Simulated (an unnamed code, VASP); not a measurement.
Ca4YB4: VASP beside the unnamed code

```xyz
9
Lattice="4.8759 0.0000 0.0000 -2.4380 4.2227 0.0000 0.0000 0.0000 7.4661" Properties=species:S:1:pos:R:3 pbc="T T T"
Ca    0.0000    2.8151    5.6411
Ca    2.4380    1.4076    1.8250
Ca    0.0000    2.8151    1.9515
Ca    2.4380    1.4076    5.5146
Y     0.0000    0.0000    0.0000
B     2.4380    0.0000    3.7330
B    -1.2190    2.1113    3.7330
B     1.2190    2.1113    3.7330
B     0.0000    0.0000    3.7330
```

Alike in both runs: task relaxation of cell and atoms; functional PBE; k mesh 6 × 6 × 4; occupations gaussian, width 0.1 eV; no spin polarisation.

|  | VASP | unnamed code |
| --- | --- | --- |
| version | VASP 6.6.1 | unnamed code |
| potentials or method | VASP PAW PBE potentials, release 64 (Ca_sv, Y_sv, B) | scalar-relativistic, plane waves, PAW |
| plane-wave cutoff (eV) | 600 | 420 |
| valence electrons in the cell | 63 | 63 |

|  | VASP | unnamed code | unnamed code less VASP |
| --- | --- | --- | --- |
| gap on the k mesh at the Fermi level, each at its own relaxed structure (eV) | none | none | - |
| relaxed volume (Å³/atom) | 23.25 | 22.95 | -0.299 |
| relaxed length of the cell vector where the two differ most in proportion (Å) | 5.624 | 5.588 | -0.0361 |

A gap of «none» marks a metal or a gap that the smearing closes.

Noted on VASP's run: the volume moved by over 15 %.

How long it took:

- unnamed code: 52 s of wall time on 1 thread of an Intel Xeon Platinum 8581C (Emerald Rapids), started by `dft run input.yaml --threads 1 --pin off --max-ram 2560MiB --backend cpu --events-out ev --progress --plain --runs-dir out`.

Each time is that of a single run on a host shared with other jobs, which can slow it. The unnamed code's time covers its whole relaxation, of 9 steps. The unnamed code was a development build. These times show the scale of the cost.
